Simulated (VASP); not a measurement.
# CdS (Fm-3m) in VASP: further runs

The runs below take CdS through single point, with PBEsol, r2SCAN, PBE.

All numbers are computed with VASP 6.6.1; they aren't measurements. Logs are shortened: lines on timing, memory, paths and dates and some standing lists are left out, and cuts for length are marked.

## Step 1: The cell of the first run

Symmetry: Fm-3m, No. 225, cubic system. The conventional cell has a = 5.454 Å, b = 5.454 Å, c = 5.454 Å, α = 90.00°, β = 90.00°, γ = 90.00°. Within 3.6 Å of Cd (site symmetry m-3m) lie 6 S at 2.73 Å. S (site symmetry m-3m) has 6 Cd at 2.73 Å within 3.6 Å.

## Step 2: Single point, PBEsol

INCAR reads:

```
SYSTEM = CdS
PREC = Accurate ; ENCUT = 500
EDIFF = 1E-6 ; ISMEAR = 0
SIGMA = 0.01 ; LREAL = .False.
LASPH = .True. ; NELM = 120
ALGO = Normal ; ISIF = 2
LWAVE = .False. ; LCHARG = .True.
GGA = PS ; LELF = .True.
LVHAR = .True. ; NBANDS = 16
GGA_COMPAT = .False.
```

KPOINTS reads:

```
Automatic mesh
0
Gamma
  4 4 4
  0 0 0
```

POSCAR reads:

```
CdS
1.0
    0.0000000000      2.7267765431      2.7267765431
    2.7267765431      0.0000000000      2.7267765431
    2.7267765431      2.7267765431      0.0000000000
Cd S
1 1
Direct
    0.0000000000      0.0000000000      0.0000000000
    0.5000000000      0.5000000000      0.5000000000
```

Potentials or basis: VASP PAW PBE potentials, release 64 (Cd, S).

Launch:

```
cat potpaw_PBE.64/Cd/POTCAR potpaw_PBE.64/S/POTCAR > POTCAR
mpirun -np 1 vasp_std > vasp.out
```

OUTCAR:

```text
SYSTEM = CdS
   PREC = Accurate
   ENCUT = 500
   EDIFF = 1E-6
   ISMEAR = 0
   LREAL = .False.
   LASPH = .True.
   NELM = 120
   ISIF = 2
   GGA = PS

 ion  position               nearest neighbor table
   1  0.000  0.000  0.000-   2 2.73   2 2.73   2 2.73   2 2.73   2 2.73   2 2.73
   2  0.500  0.500  0.500-   1 2.73   1 2.73   1 2.73   1 2.73   1 2.73   1 2.73

  LATTYP: Found a face centered cubic cell.
 ALAT       =     5.4535530862

  Lattice vectors:

 A1 = (   0.0000000000,   2.7267765431,   2.7267765431)
 A2 = (   2.7267765431,   0.0000000000,   2.7267765431)
 A3 = (   2.7267765431,   2.7267765431,   0.0000000000)

Analysis of symmetry for initial positions (statically):
=====================================================================
 Subroutine PRICEL returns:
 Original cell was already a primitive cell.

 Routine SETGRP: Setting up the symmetry group for a
 face centered cubic supercell.

 Subroutine GETGRP returns: Found 48 space group operations
 (whereof 48 operations were pure point group operations)
 out of a pool of 48 trial point group operations.

The static configuration has the point symmetry O_h .

Analysis of symmetry for dynamics (positions and initial velocities):
=====================================================================
 Subroutine PRICEL returns:
 Original cell was already a primitive cell.

 Routine SETGRP: Setting up the symmetry group for a
 face centered cubic supercell.

 Subroutine GETGRP returns: Found 48 space group operations
 (whereof 48 operations were pure point group operations)
 out of a pool of 48 trial point group operations.

The dynamic configuration has the point symmetry O_h .

 Subroutine INISYM returns: Found 48 space group operations
 (whereof 48 operations are pure point group operations),
 and found     1 'primitive' translations

----------------------------------------------------------------------------------------

                                     Primitive cell

  volume of cell :      40.5489

  direct lattice vectors                    reciprocal lattice vectors
     0.000000000  2.726776543  2.726776543    -0.183366694  0.183366694  0.183366694
     2.726776543  0.000000000  2.726776543     0.183366694 -0.183366694  0.183366694
     2.726776543  2.726776543  0.000000000     0.183366694  0.183366694 -0.183366694

  length of vectors
     3.856244369  3.856244369  3.856244369     0.317600430  0.317600430  0.317600430

  position of ions in fractional coordinates (direct lattice)
     0.000000000  0.000000000  0.000000000
     0.500000000  0.500000000  0.500000000

  ion indices of the primitive-cell ions
   primitive index   ion index
                 1           1
                 2           2

----------------------------------------------------------------------------------------

 KPOINTS: Automatic mesh

Automatic generation of k-mesh.
 Grid dimensions read from file:
 generate k-points for:    4    4    4

 Generating k-lattice:

  Cartesian coordinates                     Fractional coordinates (reciprocal lattice)
    -0.045841674  0.045841674  0.045841674     0.250000000  0.000000000  0.000000000
     0.045841674 -0.045841674  0.045841674     0.000000000  0.250000000  0.000000000
     0.045841674  0.045841674 -0.045841674     0.000000000  0.000000000  0.250000000

  Length of vectors
     0.079400108  0.079400108  0.079400108

  Shift w.r.t. Gamma in fractional coordinates (k-lattice)
     0.000000000  0.000000000  0.000000000

 Subroutine IBZKPT returns following result:
 ===========================================

 Found      8 irreducible k-points:

 Following reciprocal coordinates:
            Coordinates               Weight
  0.000000  0.000000  0.000000      1.000000
  0.250000  0.000000  0.000000      8.000000
  0.500000  0.000000  0.000000      4.000000
  0.250000  0.250000  0.000000      6.000000
  0.500000  0.250000  0.000000     24.000000
 -0.250000  0.250000  0.000000     12.000000
  0.500000  0.500000  0.000000      3.000000
 -0.250000  0.500000  0.250000      6.000000
   k-points           NKPTS =      8   k-points in BZ     NKDIM =      8   number of bands    NBANDS=     16
   number of dos      NEDOS =    301   number of ions     NIONS =      2
   total plane-waves  NPLWV =  21952
   dimension x,y,z NGX =    28 NGY =   28 NGZ =   28
   dimension x,y,z NGXF=    56 NGYF=   56 NGZF=   56
   ions per type =               1   1
   NGX,Y,Z   is equivalent  to a cutoff of  12.07, 12.07, 12.07 a.u.
   NGXF,Y,Z  is equivalent  to a cutoff of  24.14, 24.14, 24.14 a.u.
 SYSTEM =  CdS
   PREC   = accura    normal or accurate (medium, high low for compatibility)
   ISTART =      0    job   : 0-new  1-cont  2-samecut
   ICHARG =      2    charge: 1-file 2-atom 10-const
   ISPIN  =      1    spin polarized calculation?
   LNONCOLLINEAR =      F non collinear calculations
   LSORBIT =      F    spin-orbit coupling
   LASPH  =      T    aspherical Exc in radial PAW
   ENCUT  =  500.0 eV  36.75 Ry    6.06 a.u.   7.03  7.03  7.03*2*pi/ulx,y,z
   NELM   =    120;   NELMIN=  2; NELMDL= -5     # of ELM steps
   EDIFF  = 0.1E-05   stopping-criterion for ELM
   LREAL  =      F    real-space projection
   EDIFFG = 0.1E-04   stopping-criterion for IOM
   NSW    =      0    number of steps for IOM
   IBRION =     -1    ionic relax: 0-MD 1-quasi-New 2-CG
   NFREE  =      0    steps in history (QN), initial steepest desc. (CG)
   ISIF   =      2    stress and relaxation
   ISYM   =      2    0-nonsym 1-usesym 2-fastsym
   POTIM  = 0.5000    time-step for ionic-motion
   TEBEG  =    0.0;   TEEND  =   0.0 temperature during run
   PSTRESS=    0.0 pullay stress
   NELECT =      18.0000    total number of electrons
   NUPDOWN=      -1.0000    fix difference up-down
   EMIN   =  10.00;   EMAX   =-10.00  energy-range for DOS
   EFERMI =   0.00;   METHOD = LEGACY
   ISMEAR =     0;   SIGMA  =   0.01  broadening in eV -4-tet -1-fermi 0-gaus
   EFERMI_NEDOS =   21; number of points for ismear=-14 and -15
   IALGO  =     38    algorithm
   IMIX   =      4    mixing-type and parameters
     AMIX     =   0.40;   BMIX     =  1.00
     AMIX_MAG =   1.60;   BMIX_MAG =  1.00
  volume/ion in A,a.u.               =      20.27       136.82
  Fermi-wavevector in a.u.,A,eV,Ry     =   1.248838  2.359962 21.219598  1.559596
  Thomas-Fermi vector in A             =   2.382906
   LORBIT       =      0    0 simple, 1 ext, 2 COOP (PROOUT), +10 PAW based schemes
   GGA     = PS    functional components
   LHFCALC =     F    Hartree Fock is set to
   AEXX    =    0.0000 exact exchange contribution
   IVDW    =     0    specifies the selected vdW correction
   LEPSILON=     F    determine dielectric tensor
   LRPA    =     F    only Hartree local field effects (RPA)
 non-spin polarized calculation
 Gauss-broadening in eV      SIGMA  =   0.01
  energy-cutoff  :      500.00
  volume of cell :       40.55
 maximum number of plane-waves:      1056
   NGX = 13   NGY = 13   NGZ = 13

 number of electron      18.0000000 magnetization

 Free energy of the ion-electron system (eV)
  ---------------------------------------------------
  ext. energy  EPLUGINS =         0.00000000
  ---------------------------------------------------
  free energy    TOTEN  =        -6.55339844 eV

  energy without entropy =       -6.55339844  energy(sigma->0) =       -6.55339844

 E-fermi :   2.9902     XC(G=0): -10.6425

 val. band max:        2.9505731187   @ k =   0.5000   0.0000   0.0000
 cond. band min:       3.0286349178   @ k =   0.5000   0.5000   0.0000
 fundamental gap:      0.0780617992
 Fermi energy:         2.9902294035

 k-point     1 :       0.0000    0.0000    0.0000
  band No.  band energies     occupation
      1      -9.9374      2.00000
      2      -4.7409      2.00000
      3      -4.7409      2.00000
      4      -4.7409      2.00000
      5      -4.7406      2.00000
      6      -4.7406      2.00000
      7       2.1823      2.00000
      8       2.1823      2.00000
      9       2.1823      2.00000
     10       3.7526      0.00000
     11      12.0716      0.00000
     12      12.0716      0.00000
     13      12.0716      0.00000
     14      13.9886      0.00000
     15      14.2664      0.00000
     16      14.2664      0.00000

 k-point     2 :       0.2500    0.0000    0.0000
  band No.  band energies     occupation
      1      -9.4224      2.00000
      2      -4.9040      2.00000
      3      -4.9040      2.00000
      4      -4.8178      2.00000
      5      -4.6343      2.00000
      6      -4.6343      2.00000
      7      -0.5446      2.00000
      8       2.5374      2.00000
      9       2.5374      2.00000
     10       6.1755      0.00000
     11       9.6814      0.00000
     12      10.2940      0.00000
     13      10.2940      0.00000
     14      13.6517      0.00000
     15      13.7113      0.00000
     16      13.7113      0.00000

 k-point     3 :       0.5000    0.0000    0.0000
  band No.  band energies     occupation
      1      -8.7413      2.00000
      2      -5.0568      2.00000
      3      -5.0568      2.00000
      4      -5.0269      2.00000
      5      -4.5244      2.00000
      6      -4.5244      2.00000
      7      -2.0408      2.00000
      8       2.9506      2.00000
      9       2.9506      2.00000
     10       6.2634      0.00000
     11       8.6981      0.00000
     12       8.6981      0.00000
     13       9.7621      0.00000
     14      15.0395      0.00000
     15      15.9244      0.00000
     16      15.9244      0.00000

 k-point     4 :       0.2500    0.2500    0.0000
  band No.  band energies     occupation
      1      -9.3582      2.00000
      2      -4.8926      2.00000
      3      -4.8252      2.00000
      4      -4.6832      2.00000
      5      -4.6234      2.00000
      6      -4.6234      2.00000
      7       0.1717      2.00000
      8       1.4970      2.00000
      9       1.4970      2.00000
     10       5.9191      0.00000
     11       9.4299      0.00000
     12       9.7497      0.00000
     13      12.1081      0.00000
     14      12.1081      0.00000
     15      15.9312      0.00000
     16      17.5871      0.00000

 k-point     5 :       0.5000    0.2500    0.0000
  band No.  band energies     occupation
      1      -8.8803      2.00000
      2      -4.8635      2.00000
      3      -4.8511      2.00000
      4      -4.7122      2.00000
      5      -4.4993      2.00000
      6      -4.3898      2.00000
      7      -1.4091      2.00000
      8       0.8623      2.00000
      9       1.6939      2.00000
     10       5.4506      0.00000
     11       9.0163      0.00000
     12      10.8601      0.00000
     13      11.0403      0.00000
     14      13.8524      0.00000
     15      16.5284      0.00000
     16      17.8810      0.00000

 k-point     6 :      -0.2500    0.2500    0.0000
  band No.  band energies     occupation
      1      -8.9365      2.00000
      2      -4.9927      2.00000
      3      -4.9507      2.00000
      4      -4.7704      2.00000
      5      -4.5861      2.00000
      6      -4.4481      2.00000
      7      -1.0730      2.00000
      8       0.5471      2.00000
      9       2.7981      2.00000
     10       7.2295      0.00000
     11       8.3571      0.00000
     12       9.5948      0.00000
     13      10.1017      0.00000
     14      13.6999      0.00000
     15      16.5858      0.00000
     16      17.2039      0.00000

 k-point     7 :       0.5000    0.5000    0.0000
  band No.  band energies     occupation
      1      -8.9934      2.00000
      2      -4.9094      2.00000
      3      -4.6255      2.00000
      4      -4.4551      2.00000
      5      -4.4551      2.00000
      6      -3.7364      2.00000
      7      -1.4496      2.00000
      8       0.7317      2.00000
      9       0.7317      2.00000
     10       3.0286      0.00000
     11       8.8008      0.00000
     12      12.7377      0.00000
     13      14.1397      0.00000
     14      14.1397      0.00000
     15      17.4108      0.00000
     16      17.6256      0.00000

 k-point     8 :      -0.2500    0.5000    0.2500
  band No.  band energies     occupation
      1      -8.8321      2.00000
      2      -4.8864      2.00000
      3      -4.7425      2.00000
      4      -4.7425      2.00000
      5      -4.4550      2.00000
      6      -3.9310      2.00000
      7      -0.3774      2.00000
      8      -0.3774      2.00000
      9      -0.0384      2.00000
     10       6.3169      0.00000
     11       9.5335      0.00000
     12      10.5000      0.00000
     13      10.5000      0.00000
     14      15.8544      0.00000
     15      15.8544      0.00000
     16      17.6116      0.00000

------------------------ aborting loop because EDIFF is reached ----------------------------------------

  FORCE on cell =-STRESS in cart. coord.  units (eV):
  Direction    XX          YY          ZZ          XY          YZ          ZX
  --------------------------------------------------------------------------------------
  -------------------------------------------------------------------------------------
  Total       -0.3861182     -0.3861182     -0.3861182      0.0000000      0.0000000     -0.0000000
  in kB      -15.2564034    -15.2564034    -15.2564034      0.0000000      0.0000000     -0.0000000
  external PRESSURE =     -15.2564034 kB  Pullay stress =       0.0000000 kB

 VOLUME and BASIS-vectors are now :
 -----------------------------------------------------------------------------
  energy-cutoff  :      500.00
  volume of cell :       40.55
      direct lattice vectors                 reciprocal lattice vectors
     0.000000000  2.726776543  2.726776543    -0.183366694  0.183366694  0.183366694
     2.726776543  0.000000000  2.726776543     0.183366694 -0.183366694  0.183366694
     2.726776543  2.726776543  0.000000000     0.183366694  0.183366694 -0.183366694

 POSITION                                       TOTAL-FORCE (eV/Angst)
 -----------------------------------------------------------------------------------
      0.00000      0.00000      0.00000         0.000000     -0.000000      0.000000
      2.72678      2.72678      2.72678        -0.000000      0.000000     -0.000000
 -----------------------------------------------------------------------------------
    total drift:                                0.000000      0.000000      0.000000

  FREE ENERGIE OF THE ION-ELECTRON SYSTEM (eV)
  ---------------------------------------------------
  free  energy   TOTEN  =        -6.5533984359 eV

  energy  without entropy=       -6.5533984357  energy(sigma->0) =       -6.55339844
```

Run time: 6.2 s. Hardware: 1 thread of AMD EPYC 7R13 (Zen 3), shared host; peak memory 0.12 GiB.

Results:

```
Free energy            : -6.5534 eV
Pressure               : -1.5 GPa
Band gap on the k mesh : 0.08 eV (least direct gap 1.57 eV)
```

Caveat: the k points lie up to 0.50 Å⁻¹ apart; the structure was generated, so it needn't be the stable form of CdS; semilocal functionals underestimate gaps, and a narrow one can read as zero; the PAW data sets were made with another functional, which shifts forces and pressure a little. A k mesh can miss the band edges.

(Continued in part 2 of 2.)
